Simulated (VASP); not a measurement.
# PtS2 in VASP: single point with PBE+D3(BJ)

Aim: the single point of PtS2 with PBE+D3(BJ).

Everything below comes from runs of VASP 6.6.1. Logs are shortened: lines on timing, memory, paths and dates and some standing lists are left out, and cuts for length are marked.

### Step 1. The cell of the first run

The cell holds a slab with vacuum, 6 atoms: a = 3.542 Å, b = 3.542 Å, c = 22.467 Å, α = 90.00°, β = 90.00°, γ = 120.00°.

### Step 2. Single point, PBE+D3(BJ)

INCAR

```
SYSTEM = PtS2
  PREC = Accurate
  ENCUT = 400
  EDIFF = 1E-6
  ISMEAR = 0
  SIGMA = 0.05
  LREAL = .False.
  LASPH = .True.
  NELM = 120
  ALGO = Normal
  ISIF = 2
  LWAVE = .False.
  LCHARG = .True.
  LDIPOL = .True.
  IDIPOL = 3
  DIPOL = 0.5 0.5 0.396
  GGA = PE
  IVDW = 12
  LELF = .True.
  LVHAR = .True.
  LVACPOTAV = .True.
  NBANDS = 31
  GGA_COMPAT = .False.
  NELMDL = -8
```

KPOINTS

```
regular mesh
0
Gamma
  9 9 1
  0 0 0
```

POSCAR

```
PtS2
1.0
    3.5415277692      0.0000000000      0.0000000000
   -1.7707638846      3.0670530163      0.0000000000
    0.0000000000      0.0000000000     22.4670602589
S Pt
4 2
Direct
    0.6666666667      0.3333333333      0.2002932270
    0.3333333333      0.6666666667      0.3108341745
    0.6666666667      1.3333333333      0.4817510615
    1.0000000000      1.0000000000      0.5922920091
    0.0000000000      0.0000000000      0.2555637007
    1.3333333333      1.6666666667      0.5370215353
```

Potentials or basis: VASP PAW PBE potentials, release 64 (S, Pt).

Started as:

```
cat potpaw_PBE.64/S/POTCAR potpaw_PBE.64/Pt/POTCAR > POTCAR
mpirun -np 1 vasp_std > vasp.out
```

OUTCAR:

```text
SYSTEM = PtS2
   PREC = Accurate
   ENCUT = 400
   EDIFF = 1E-6
   ISMEAR = 0
   LREAL = .False.
   LASPH = .True.
   NELM = 120
   ISIF = 2
   GGA = PE
   IVDW = 12
   NELMDL = -8
 IVDW          = 12

 ion  position               nearest neighbor table
   1  0.667  0.333  0.200-   5 2.39   5 2.39   5 2.39
   2  0.333  0.667  0.311-   5 2.39   5 2.39   5 2.39
   3  0.667  0.333  0.482-   6 2.39   6 2.39   6 2.39
   4  0.000  0.000  0.592-   6 2.39   6 2.39   6 2.39
   5  0.000  0.000  0.256-   1 2.39   1 2.39   1 2.39   2 2.39   2 2.39   2 2.39
   6  0.333  0.667  0.537-   3 2.39   4 2.39   3 2.39   4 2.39   4 2.39   3 2.39

  LATTYP: Found a hexagonal cell.
 ALAT       =     3.5415277692
 C/A-ratio  =     6.3438893390

  Lattice vectors:

 A1 = (   3.5415277692,   0.0000000000,   0.0000000000)
 A2 = (  -1.7707638846,   3.0670530163,   0.0000000000)
 A3 = (   0.0000000000,   0.0000000000,  22.4670602589)

Analysis of symmetry for initial positions (statically):
=====================================================================
 Subroutine PRICEL returns:
 Original cell was already a primitive cell.

 Routine SETGRP: Setting up the symmetry group for a
 hexagonal supercell.

 Subroutine GETGRP returns: Found  6 space group operations
 (whereof  6 operations were pure point group operations)
 out of a pool of 24 trial point group operations.

The static configuration has the point symmetry C_3v.

Analysis of symmetry for dynamics (positions and initial velocities):
=====================================================================
 Subroutine PRICEL returns:
 Original cell was already a primitive cell.

 Routine SETGRP: Setting up the symmetry group for a
 hexagonal supercell.

 Subroutine GETGRP returns: Found  6 space group operations
 (whereof  6 operations were pure point group operations)
 out of a pool of 24 trial point group operations.

The dynamic configuration has the point symmetry C_3v.

 Subroutine INISYM returns: Found  6 space group operations
 (whereof  6 operations are pure point group operations),
 and found     1 'primitive' translations

----------------------------------------------------------------------------------------

                                     Primitive cell

  volume of cell :     244.0384

  direct lattice vectors                    reciprocal lattice vectors
     3.541527769  0.000000000  0.000000000     0.282364015  0.163022940  0.000000000
[... 90 lines left out ...]
   TEBEG  =    0.0;   TEEND  =   0.0 temperature during run
   PSTRESS=    0.0 pullay stress
   NELECT =      44.0000    total number of electrons
   NUPDOWN=      -1.0000    fix difference up-down
   EMIN   =  10.00;   EMAX   =-10.00  energy-range for DOS
   EFERMI =   0.00;   METHOD = LEGACY
   ISMEAR =     0;   SIGMA  =   0.05  broadening in eV -4-tet -1-fermi 0-gaus
   EFERMI_NEDOS =   21; number of points for ismear=-14 and -15
   IALGO  =     38    algorithm
   IMIX   =      4    mixing-type and parameters
     AMIX     =   0.40;   BMIX     =  1.00
     AMIX_MAG =   1.60;   BMIX_MAG =  1.00
  volume/ion in A,a.u.               =      40.67       274.48
  Fermi-wavevector in a.u.,A,eV,Ry     =   0.924854  1.747720 11.637800  0.855354
  Thomas-Fermi vector in A             =   2.050645
   LORBIT       =      0    0 simple, 1 ext, 2 COOP (PROOUT), +10 PAW based schemes
   GGA     = PE    functional components
   LHFCALC =     F    Hartree Fock is set to
   AEXX    =    0.0000 exact exchange contribution
   IVDW    =    12    specifies the selected vdW correction
   LEPSILON=     F    determine dielectric tensor
   LRPA    =     F    only Hartree local field effects (RPA)
 non-spin polarized calculation
 Gauss-broadening in eV      SIGMA  =   0.05
  energy-cutoff  :      400.00
  volume of cell :      244.04
 maximum number of plane-waves:      4458
 NGX is ok and might be reduce to    24

 dipolmoment           0.000000      0.000000      0.000058 electrons x Angstroem

 number of electron      43.9999985 magnetization

 dipolmoment           0.000000      0.000000     -0.000837 electrons x Angstroem

 Free energy of the ion-electron system (eV)
  ---------------------------------------------------
  ext. energy  EPLUGINS =         0.00000000
  ---------------------------------------------------
  free energy    TOTEN  =       -30.91107029 eV

  energy without entropy =      -30.91107029  energy(sigma->0) =      -30.91107029

 E-fermi :  -0.4960     XC(G=0):  -5.4975

 val. band max:       -0.7370303179   @ k =   0.1111   0.1111   0.0000
 cond. band min:       0.8851128302   @ k =   0.2222  -0.0000   0.0000
 fundamental gap:      1.6221431481
 Fermi energy:        -0.4960358612

 k-point     1 :       0.0000    0.0000    0.0000
  band No.  band energies     occupation
      1     -14.8971      2.00000
      2     -14.8760      2.00000
      3     -12.7084      2.00000
      4     -12.6638      2.00000
      5      -6.3944      2.00000
      6      -6.3944      2.00000
[... 397 lines left out ...]
     30       7.9008      0.00000
     31       8.0140      0.00000

------------------------ aborting loop because EDIFF is reached ----------------------------------------

 Edisp (eV)   -1.83281

 E8    (eV) :    -0.7610

  FORCE on cell =-STRESS in cart. coord.  units (eV):
  Direction    XX          YY          ZZ          XY          YZ          ZX
  --------------------------------------------------------------------------------------
  -------------------------------------------------------------------------------------
  Total      -0.48181    -0.48181    -0.86557    -0.00000     0.00000    -0.00000
  in kB      -3.16320    -3.16320    -5.68271    -0.00000     0.00000    -0.00000
  external pressure =       -4.00 kB  Pullay stress =        0.00 kB

 VOLUME and BASIS-vectors are now :
 -----------------------------------------------------------------------------
  energy-cutoff  :      400.00
  volume of cell :      244.04
      direct lattice vectors                 reciprocal lattice vectors
     3.541527769  0.000000000  0.000000000     0.282364015  0.163022940  0.000000000
    -1.770763885  3.067053016  0.000000000     0.000000000  0.326045880  0.000000000
     0.000000000  0.000000000 22.467060259     0.000000000  0.000000000  0.044509606

 POSITION                                       TOTAL-FORCE (eV/Angst)
 -----------------------------------------------------------------------------------
      1.77076      1.02235      4.50000         0.000000     -0.000000      0.042423
     -0.00000      2.04470      6.98353        -0.000000     -0.000000      0.025283
      1.77076      1.02235     10.82353        -0.000000      0.000000     -0.028010
      0.00000      0.00000     13.30706         0.000000      0.000000     -0.043648
      0.00000      0.00000      5.74177         0.000000      0.000000      0.054854
     -0.00000      2.04470     12.06530        -0.000000      0.000000     -0.050902
 -----------------------------------------------------------------------------------
    total drift:                                0.000000      0.000000     -0.000180

  FREE ENERGIE OF THE ION-ELECTRON SYSTEM (eV)
  ---------------------------------------------------
  free  energy   TOTEN  =       -32.7438793916 eV

  energy  without entropy=      -32.7438793916  energy(sigma->0) =      -32.74387939

 vacuum level on the upper side and lower side of the slab         5.476         5.490
```

stdout:

```text
POSCAR found type information on POSCAR S Pt
 POSCAR found :  2 types and       6 ions
 scaLAPACK will be used
 LDA part: xc-table for (Slater+PW92), standard interpolation
 POSCAR, INCAR and KPOINTS ok, starting setup
 FFT: planning ... GRIDC
 FFT: planning ... GRID_SOFT
 FFT: planning ... GRID
 WAVECAR not read
 entering main loop
 -----------------------------------------------------------------------------
|                                                                             |
|           W    W    AA    RRRRR   N    N  II  N    N   GGGG   !!!           |
|           W    W   A  A   R    R  NN   N  II  NN   N  G    G  !!!           |
|           W    W  A    A  R    R  N N  N  II  N N  N  G       !!!           |
|           W WW W  AAAAAA  RRRRR   N  N N  II  N  N N  G  GGG   !            |
|           WW  WW  A    A  R   R   N   NN  II  N   NN  G    G                |
|           W    W  A    A  R    R  N    N  II  N    N   GGGG   !!!           |
|                                                                             |
|     Did not find any points to average over, which means that no vacuum     |
|     field-free region was found. Please increase the size of  your cell     |
|     in the dimension of the dipole correction to obtain accurate            |
|     workfunction values.                                                    |
|                                                                             |
 -----------------------------------------------------------------------------
```

Run time: 2.3 min. Hardware: 1 thread of Intel Xeon 8259CL, shared host; peak memory 0.3 GiB.

What came out:

* Free energy: -32.7439 eV
* Largest force: 0.055 eV/Å
* Band gap on the k mesh: 1.62 eV (least direct gap 1.71 eV)
* Dispersion energy per atom: -0.305 eV

Forces in eV/Å, atoms in the order of the input:
```
S    0.000  0.000  0.042
S    0.000  0.000  0.025
S    0.000  0.000 -0.028
S    0.000  0.000 -0.044
Pt   0.000  0.000  0.055
Pt   0.000  0.000 -0.051
```

Levels at points of the mesh, in eV from the valence-band top:
| k point | band 20 | band 21 | band 22 | band 23 | band 24 | band 25 |
| --- | --- | --- | --- | --- | --- | --- |
| (0.00, 0.00, 0.00) | -0.36 | -0.34 | -0.34 | 3.12 | 3.12 | 3.14 |

Caveat: spin-orbit coupling is left out, which moves the levels of the heavy elements.
